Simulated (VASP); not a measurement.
# Hf (P6_3/mmc) in VASP: relaxation of volume and atoms at fixed shape with PBEsol

Aim: the relaxation of volume and atoms at fixed shape of Hf with PBEsol.

Program: VASP 6.6.1. These are calculated values, not measurements. Logs are shortened: lines on timing, memory, paths and dates and some standing lists are left out, and cuts for length are marked.

## (1) The cell of the first run

The structure is hexagonal, space group P6_3/mmc (No. 194). The conventional cell has a = 3.197 Å, b = 3.197 Å, c = 5.058 Å, α = 90.00°, β = 90.00°, γ = 120.00°. Hf (site symmetry -6m2) has 12 Hf at 3.13 to 3.20 Å within 4.1 Å.

## (2) Relaxation of volume and atoms at fixed shape, PBEsol

INCAR

```
SYSTEM = Hf
PREC     = Accurate       ! precision mode
ENCUT    = 500            ! plane-wave cutoff, eV
EDIFF    = 1E-7           ! SCF threshold, eV
ISMEAR   = 1              ! smearing method
SIGMA    = 0.05           ! smearing width, eV
LREAL    = .FALSE.        ! projectors in reciprocal space
LASPH    = .TRUE.         ! aspherical terms in the spheres
NELM     = 120            ! most SCF steps
ALGO     = Normal         ! electronic algorithm
ISIF     = 8              ! what is computed and relaxed
LWAVE    = .FALSE.        ! write WAVECAR
LCHARG   = .FALSE.        ! write CHGCAR
GGA      = PS             ! functional
IBRION   = 2              ! ionic algorithm
NSW      = 80             ! ionic steps
EDIFFG   = -0.03          ! ionic threshold
GGA_COMPAT= .FALSE.      
NELMIN   = 4
```

KPOINTS

```
Automatic mesh
0
G
  7 7 4
  0 0 0
```

POSCAR

```
Hf
1.0
    3.1967000000      0.0000000000      0.0000000000
   -1.5983500000      2.7684230000      0.0000000000
    0.0000000000      0.0000000000      5.0578000000
Hf
2
Direct
    0.3333333333      0.6666666667      0.2500000000
    0.6666666667      0.3333333333      0.7500000000
```

Potentials or basis: VASP PAW PBE potentials, release 64 (Hf_pv).

The run is started by

```bash
$ cat potpaw_PBE.64/Hf_pv/POTCAR > POTCAR
$ mpirun -np 1 vasp_std > vasp.out
```

OUTCAR:

```text
SYSTEM = Hf
   PREC = Accurate
   ENCUT = 500
   EDIFF = 1E-7
   ISMEAR = 1
   LREAL = .FALSE.
   LASPH = .TRUE.
   NELM = 120
   ISIF = 8
   GGA = PS
   IBRION = 2
   NSW = 80
   EDIFFG = -0.03
   NELMIN = 4

 ion  position               nearest neighbor table
   1  0.333  0.667  0.250-   2 3.13   2 3.13   2 3.13   2 3.13   2 3.13   2 3.13
   2  0.667  0.333  0.750-   1 3.13   1 3.13   1 3.13   1 3.13   1 3.13   1 3.13

  LATTYP: Found a hexagonal cell.
 ALAT       =     3.1967000000
 C/A-ratio  =     1.5821941377

  Lattice vectors:

 A1 = (   3.1967000000,   0.0000000000,   0.0000000000)
 A2 = (  -1.5983500000,   2.7684230000,   0.0000000000)
 A3 = (   0.0000000000,   0.0000000000,   5.0578000000)

Analysis of symmetry for initial positions (statically):
=====================================================================
 Subroutine PRICEL returns:
 Original cell was already a primitive cell.

 Routine SETGRP: Setting up the symmetry group for a
 hexagonal supercell.

 Subroutine GETGRP returns: Found 24 space group operations
 (whereof 12 operations were pure point group operations)
 out of a pool of 24 trial point group operations.

The static configuration has the point symmetry D_3d.
 The point group associated with its full space group is D_6h.

Analysis of symmetry for dynamics (positions and initial velocities):
=====================================================================
 Subroutine PRICEL returns:
 Original cell was already a primitive cell.

 Routine SETGRP: Setting up the symmetry group for a
 hexagonal supercell.

 Subroutine GETGRP returns: Found 24 space group operations
 (whereof 12 operations were pure point group operations)
 out of a pool of 24 trial point group operations.

The dynamic configuration has the point symmetry D_3d.
 The point group associated with its full space group is D_6h.

 Subroutine INISYM returns: Found 24 space group operations
 (whereof 12 operations are pure point group operations),
 and found     1 'primitive' translations

----------------------------------------------------------------------------------------

                                     Primitive cell

  volume of cell :      44.7606

  direct lattice vectors                    reciprocal lattice vectors
     3.196700000  0.000000000  0.000000000     0.312822598  0.180608238  0.000000000
    -1.598350000  2.768423000  0.000000000     0.000000000  0.361216476  0.000000000
     0.000000000  0.000000000  5.057800000     0.000000000  0.000000000  0.197714421

  length of vectors
     3.196700000  3.196699646  5.057800000     0.361216436  0.361216476  0.197714421

  position of ions in fractional coordinates (direct lattice)
     0.333333333  0.666666667  0.250000000
     0.666666667  0.333333333  0.750000000

  ion indices of the primitive-cell ions
   primitive index   ion index
                 1           1
                 2           2

----------------------------------------------------------------------------------------

 KPOINTS: Automatic mesh

Automatic generation of k-mesh.
 Grid dimensions read from file:
 generate k-points for:    7    7    4

 Generating k-lattice:

  Cartesian coordinates                     Fractional coordinates (reciprocal lattice)
     0.044688943  0.025801177  0.000000000     0.142857143  0.000000000  0.000000000
     0.000000000  0.051602354  0.000000000     0.000000000  0.142857143  0.000000000
     0.000000000  0.000000000  0.049428605     0.000000000  0.000000000  0.250000000

  Length of vectors
     0.051602348  0.051602354  0.049428605

  Shift w.r.t. Gamma in fractional coordinates (k-lattice)
     0.000000000  0.000000000  0.000000000

 Subroutine IBZKPT returns following result:
 ===========================================

 Found     24 irreducible k-points:

 Following reciprocal coordinates:
            Coordinates               Weight
  0.000000  0.000000  0.000000      1.000000
  0.142857  0.000000  0.000000      6.000000
  0.285714  0.000000  0.000000      6.000000
  0.428571  0.000000  0.000000      6.000000
  0.142857  0.142857  0.000000      6.000000
  0.285714  0.142857  0.000000     12.000000
[... 16 lines left out ...]
  0.428571  0.142857  0.500000      6.000000
  0.285714  0.285714  0.500000      6.000000
   k-points           NKPTS =     24   k-points in BZ     NKDIM =     24   number of bands    NBANDS=     14
   number of dos      NEDOS =    301   number of ions     NIONS =      2
   total plane-waves  NPLWV =  23040
   dimension x,y,z NGX =    24 NGY =   24 NGZ =   40
   dimension x,y,z NGXF=    48 NGYF=   48 NGZF=   80
   ions per type =               2
   NGX,Y,Z   is equivalent  to a cutoff of  12.48, 12.48, 13.15 a.u.
   NGXF,Y,Z  is equivalent  to a cutoff of  24.96, 24.96, 26.30 a.u.
 SYSTEM =  Hf
   PREC   = accura    normal or accurate (medium, high low for compatibility)
   ISTART =      0    job   : 0-new  1-cont  2-samecut
   ICHARG =      2    charge: 1-file 2-atom 10-const
   ISPIN  =      1    spin polarized calculation?
   LNONCOLLINEAR =      F non collinear calculations
   LSORBIT =      F    spin-orbit coupling
   LASPH  =      T    aspherical Exc in radial PAW
   ENCUT  =  500.0 eV  36.75 Ry    6.06 a.u.   5.83  5.83  9.22*2*pi/ulx,y,z
   NELM   =    120;   NELMIN=  4; NELMDL= -5     # of ELM steps
   EDIFF  = 0.1E-06   stopping-criterion for ELM
   LREAL  =      F    real-space projection
   EDIFFG = -.3E-01   stopping-criterion for IOM
   NSW    =     80    number of steps for IOM
   IBRION =      2    ionic relax: 0-MD 1-quasi-New 2-CG
   NFREE  =      1    steps in history (QN), initial steepest desc. (CG)
   ISIF   =      8    stress and relaxation
   ISYM   =      2    0-nonsym 1-usesym 2-fastsym
   POTIM  = 0.5000    time-step for ionic-motion
   TEBEG  =    0.0;   TEEND  =   0.0 temperature during run
   PSTRESS=    0.0 pullay stress
   NELECT =      20.0000    total number of electrons
   NUPDOWN=      -1.0000    fix difference up-down
   EMIN   =  10.00;   EMAX   =-10.00  energy-range for DOS
   EFERMI =   0.00;   METHOD = LEGACY
   ISMEAR =     1;   SIGMA  =   0.05  broadening in eV -4-tet -1-fermi 0-gaus
   EFERMI_NEDOS =   21; number of points for ismear=-14 and -15
   IALGO  =     38    algorithm
   IMIX   =      4    mixing-type and parameters
     AMIX     =   0.40;   BMIX     =  1.00
     AMIX_MAG =   1.60;   BMIX_MAG =  1.00
  volume/ion in A,a.u.               =      22.38       151.03
  Fermi-wavevector in a.u.,A,eV,Ry     =   1.251563  2.365112 21.312313  1.566411
  Thomas-Fermi vector in A             =   2.385505
   LORBIT       =      0    0 simple, 1 ext, 2 COOP (PROOUT), +10 PAW based schemes
   GGA     = PS    functional components
   LHFCALC =     F    Hartree Fock is set to
   AEXX    =    0.0000 exact exchange contribution
   IVDW    =     0    specifies the selected vdW correction
   LEPSILON=     F    determine dielectric tensor
   LRPA    =     F    only Hartree local field effects (RPA)
 conjugate gradient relaxation of ions
 non-spin polarized calculation
 Methfessel and Paxton  Order N= 1 SIGMA  =   0.05
  energy-cutoff  :      500.00
  volume of cell :       44.76
 maximum number of plane-waves:      1146
 NGX is ok and might be reduce to    24

--------------------------------------- Ionic step        1  -------------------------------------------

 number of electron      20.0000004 magnetization

 Free energy of the ion-electron system (eV)
  ---------------------------------------------------
  ext. energy  EPLUGINS =         0.00000000
  ---------------------------------------------------
  free energy    TOTEN  =       -20.98348743 eV

  energy without entropy =      -20.98432781  energy(sigma->0) =      -20.98376756

------------------------ aborting loop because EDIFF is reached ----------------------------------------

  FORCE on cell =-STRESS in cart. coord.  units (eV):
  Direction    XX          YY          ZZ          XY          YZ          ZX
  --------------------------------------------------------------------------------------
  -------------------------------------------------------------------------------------
  Total       -1.2424854     -1.2424851     -0.7352140      0.0000000      0.0000000      0.0000000
  in kB      -44.4739710    -44.4739578    -26.3165150      0.0000000      0.0000000      0.0000000
  external PRESSURE =     -38.4214813 kB  Pullay stress =       0.0000000 kB

 VOLUME and BASIS-vectors are now :
 -----------------------------------------------------------------------------
  energy-cutoff  :      500.00
  volume of cell :       44.76
      direct lattice vectors                 reciprocal lattice vectors
     3.196700000  0.000000000  0.000000000     0.312822598  0.180608238  0.000000000
    -1.598350000  2.768423000  0.000000000     0.000000000  0.361216476  0.000000000
     0.000000000  0.000000000  5.057800000     0.000000000  0.000000000  0.197714421
[... 37 lines left out ...]
 POSITION                                       TOTAL-FORCE (eV/Angst)
 -----------------------------------------------------------------------------------
     -0.00000      1.79783      1.23171        -0.000000      0.000000      0.000000
      1.55697      0.89891      3.69513         0.000000     -0.000000      0.000000
 -----------------------------------------------------------------------------------
    total drift:                                0.000000     -0.000000      0.000000

  FREE ENERGIE OF THE ION-ELECTRON SYSTEM (eV)
  ---------------------------------------------------
  free  energy   TOTEN  =       -20.9720170355 eV

  energy  without entropy=      -20.9717247632  energy(sigma->0) =      -20.97191961

--------------------------------------- Ionic step        3  -------------------------------------------

 number of electron      19.9999996 magnetization

 Free energy of the ion-electron system (eV)
  ---------------------------------------------------
  ext. energy  EPLUGINS =         0.00000000
  ---------------------------------------------------
  free energy    TOTEN  =       -21.00269731 eV

  energy without entropy =      -21.00288430  energy(sigma->0) =      -21.00275964

 E-fermi :   5.1208     XC(G=0): -11.5491

 val. band max:        5.0015566696   @ k =   0.2857   0.2857   0.2500
 cond. band min:       5.1298507821   @ k =   0.1429   0.0000   0.0000
 fundamental gap:      0.1282941125
 Fermi energy:         5.1208262232

 k-point     1 :       0.0000    0.0000    0.0000
  band No.  band energies     occupation
      1     -26.0059      2.00000
      2     -25.1810      2.00000
      3     -25.1810      2.00000
      4     -25.0378      2.00000
      5     -25.0378      2.00000
      6     -25.0271      2.00000
      7      -2.5063      2.00000
      8       1.1723      2.00000
      9       5.7953     -0.00000
     10       6.1657      0.00000
     11       6.1657      0.00000
     12       6.4650      0.00000
     13       7.0243      0.00000
     14       7.0243      0.00000

 k-point     2 :       0.1429    0.0000    0.0000
  band No.  band energies     occupation
      1     -25.9477      2.00000
      2     -25.3032      2.00000
      3     -25.2213      2.00000
      4     -25.1651      2.00000
      5     -25.0545      2.00000
      6     -25.0545      2.00000
      7      -1.8783      2.00000
      8       1.7725      2.00000
      9       4.9882      2.00114
     10       5.1299      0.69996
[... 398 lines left out ...]
 POSITION                                       TOTAL-FORCE (eV/Angst)
 -----------------------------------------------------------------------------------
     -0.00000      1.82441      1.24992        -0.000000      0.000000      0.000000
      1.57999      0.91221      3.74977         0.000000     -0.000000      0.000000
 -----------------------------------------------------------------------------------
    total drift:                                0.000000     -0.000000      0.000000

  FREE ENERGIE OF THE ION-ELECTRON SYSTEM (eV)
  ---------------------------------------------------
  free  energy   TOTEN  =       -21.0026973094 eV

  energy  without entropy=      -21.0028843046  energy(sigma->0) =      -21.00275964

 reached required accuracy - stopping structural energy minimisation
```

Wall time 36 s (1 thread of Intel Xeon 8481C, shared host); peak memory 0.17 GiB.

What came out:

```
Free energy                           : -21.0027 eV
Relaxed volume                        : 21.62 Å³/atom
Relaxed cell                          : a = 3.160 Å, b = 3.160 Å, c = 5.000 Å, α = 90.00°, β = 90.00°, γ = 120.00°
Space group after relaxing (to 0.1 Å) : P6_3/mmc (No. 194)
Energy gained by relaxing             : 9.6 meV/atom
Ionic steps                           : 3
Pressure after relaxing               : -0.1 GPa
Band gap on the k mesh                : zero (bands 10 and 11 overlap by 1.34 eV)
```

Stress tensor (GPa, compression positive):
```
-0.63  0.00  0.00
 0.00 -0.63  0.00
 0.00  0.00  0.94
```

The path:
```tsv
step	energy change (eV)	largest force (eV/Å)	pressure (GPa)	volume (Å³)
1	0.0000	0.0000	-3.84	44.76
2	0.0115	0.0000	5.43	41.37
3	-0.0192	0.0000	-0.11	43.24
```

Final structure:
```
Hf
1.0
     3.15998    0.00000    0.00000
    -1.57999    2.73662    0.00000
     0.00000    0.00000    4.99970
Hf
2
Cartesian
  0.0000 1.8244 1.2499
  1.5800 0.9122 3.7498
```

Caveat: the PAW data sets were made with another functional, which shifts forces and pressure a little; spin-orbit coupling is left out, which moves the levels of the heavy elements.

The gap in the log of VASP goes by the Fermi energy; the results here count the filled bands.